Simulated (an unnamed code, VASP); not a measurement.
One calculation of Cu, two programs

File INCAR:

```
PREC = Accurate ; ENCUT = 520
EDIFF = 1E-7 ; ISMEAR = 0
SIGMA = 0.15 ; LREAL = F
LASPH = T ; NELM = 80
ALGO = Fast ; ISIF = 2
LWAVE = F ; LCHARG = F
NBANDS = 12
```

Contents of KPOINTS:

```
regular mesh
0
Gamma
  22 22 22
```

The input POSCAR:

```
Cu
1.0
   -1.3560500000      1.3560500000      1.4081500000
    1.3560500000     -1.3560500000      1.4081500000
    1.3560500000      1.3560500000     -1.4081500000
Cu
1
Direct
    0.0000000000      0.0000000000      0.0000000000
```

Input for the unnamed code:

```yaml
crystal:
  lattice:
    - [-1.35605, 1.35605, 1.40815]
    - [1.35605, -1.35605, 1.40815]
    - [1.35605, 1.35605, -1.40815]
  atoms:
    - { symbol: Cu, position: [0.0, 0.0, 0.0] }
basis:
  ecutwfc: 520.0
kpoints:
  mp_grid: { grid: [22, 22, 22] }
hamiltonian:
  xc: lda
  pseudopotentials: { kind: paw, paw: { folder: soft_1 } }
scf:
  occupations: { method: gaussian, width: 0.15 }
output:
  forces: true
  stress: true
  eigenvalues: true
```

Alike in both runs: task single point; functional LDA; k mesh 22 × 22 × 22; occupations gaussian, width 0.15 eV; no spin polarisation.

```csv
,VASP,unnamed code
version,VASP 6.6.1,unnamed code
potentials or method,"VASP PAW LDA potentials, release 64 (Cu)","scalar-relativistic, plane waves, PAW"
plane-wave cutoff (eV),520,520
valence electrons in the cell,11,19
```

The unnamed code gave:

```
gap on the k mesh at the Fermi level (eV)                     : none
pressure (GPa)                                                : 11.3
traceless stress, the component that is largest in VASP (GPa) : 0.45
```

Task: Estimate VASP's values.

Result: gap on the k mesh at the Fermi level (eV): none; pressure (GPa): 12.3; traceless stress, the component that is largest in VASP (GPa): 0.48.

The unnamed code warns that its potentials were made for another functional, while VASP's fit it. LDA's correlation is that of Perdew and Zunger in VASP and of Perdew and Wang (1992) in the unnamed code. A gap of «none» marks a metal or a gap that the smearing closes. VASP's potentials hold 11 valence electrons a cell and the unnamed code's 19, so a difference there can come from the potentials and not from the codes.

How long it took:

|  | unnamed code | VASP |
| --- | --- | --- |
| wall time | 3.2 s | not given |
| run on | 1 thread | 1 core |
| processor | AMD EPYC 9R45 (Zen 5) | Intel Xeon Platinum 8275CL (Skylake/Cascade Lake) |
| launch command | `dft run input.yaml --threads 1 --pin off --max-ram 2048MiB --backend cpu --events-out ev --progress --plain --runs-dir out` | `mpirun -np 1 vasp_std > vasp.out` |

Each run was timed once on a host shared with other jobs, which can slow it. A time includes anything else that the run computed. The unnamed code was a development build.
